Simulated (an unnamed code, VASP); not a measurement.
## TaS2: VASP beside the unnamed code

The input INCAR:

```
PREC = Accurate
ENCUT = 400
EDIFF = 1E-6
ISMEAR = 0
SIGMA = 0.04
LREAL = False
LASPH = True
NELM = 120
ALGO = Normal
ISIF = 2
LWAVE = False
LCHARG = False
LDIPOL = True
IDIPOL = 3
DIPOL = 0.5 0.5 0.625
GGA = PS
IVDW = 13
NBANDS = 18
GGA_COMPAT = False
NELMDL = -8
```

Contents of KPOINTS:

```
Automatic mesh
0
Gamma
  12 12 1
```

The input POSCAR:

```
TaS2
1.0
    3.2678453115      0.0000000000      0.0000000000
   -1.6339226558      2.8300370554      0.0000000000
    0.0000000000      0.0000000000     24.6800000000
S Ta
2 1
Direct
    0.3333333333      0.6666666667      0.5614795795
    0.3333333333      0.6666666667      0.6883702460
    0.0000000000      0.0000000000      0.6247898969
```

Input for the unnamed code:

```yaml
crystal:
  lattice:
    - [3.2678453115, 0.0, 0.0]
    - [-1.6339226558, 2.8300370554, 0.0]
    - [0.0, 0.0, 24.68]
  atoms:
    - { symbol: S, position: [0.3333333333, 0.6666666667, 0.5614795795] }
    - { symbol: Ta, position: [0.0, 0.0, 0.6247898969] }
    - { symbol: S, position: [0.3333333333, 0.6666666667, 0.688370246] }
basis:
  ecutwfc: 420
kpoints:
  mp_grid: { grid: [12, 12, 1] }
hamiltonian:
  xc: pbesol
  dispersion: d4
  pseudopotentials: { kind: paw, paw: { folder: soft_1 } }
scf:
  occupations: { method: gaussian, width: 0.04 }
  n_extra_bands: 7
  max_iter: 160
output:
  forces: true
  eigenvalues: true
  write_density: true
  write_potential: true
  elf: true
  volumetric_format: npy
efield:
  axis: 3
  dipole_correction: true
```

Alike in both runs: task single point; functional PBEsol; dispersion D4; k mesh 12 × 12 × 1; occupations gaussian, width 0.04 eV; no spin polarisation.

|  | VASP | unnamed code |
| --- | --- | --- |
| version | VASP 6.6.1 | unnamed code |
| potentials or method | VASP PAW PBE potentials, release 64 (S, Ta_pv), cutoff 400 eV | scalar-relativistic, plane waves, PAW |
| valence electrons in the cell | 23 | 25 |

```csv
,VASP,unnamed code,unnamed code less VASP
gap on the k mesh at the Fermi level (eV),none,none,-
rms of the force components (eV/Å),0.034,0.034,+0.0009
```

VASP's potentials were made for PBE, not for PBEsol, and the unnamed code warns of the same on its side. A gap of «none» marks a metal or a gap that the smearing closes. VASP's potentials hold 23 valence electrons a cell and the unnamed code's 25, so a difference there can come from the potentials and not from the codes. The unnamed code's warnings: xc potential rough in thin density.

Spin-orbit coupling is off throughout.

Run times:

- unnamed code: 3.9 s of wall time on 2 threads of an Intel Xeon 6975P-C (Granite Rapids), started by `dft run input.yaml --threads 2 --pin off --max-ram 5120MiB --backend cpu --events-out ev --progress --plain --runs-dir out`.

Each time is that of a single run on a host shared with other jobs, which can slow it. A time includes anything else that the run computed. The unnamed code was a development build.
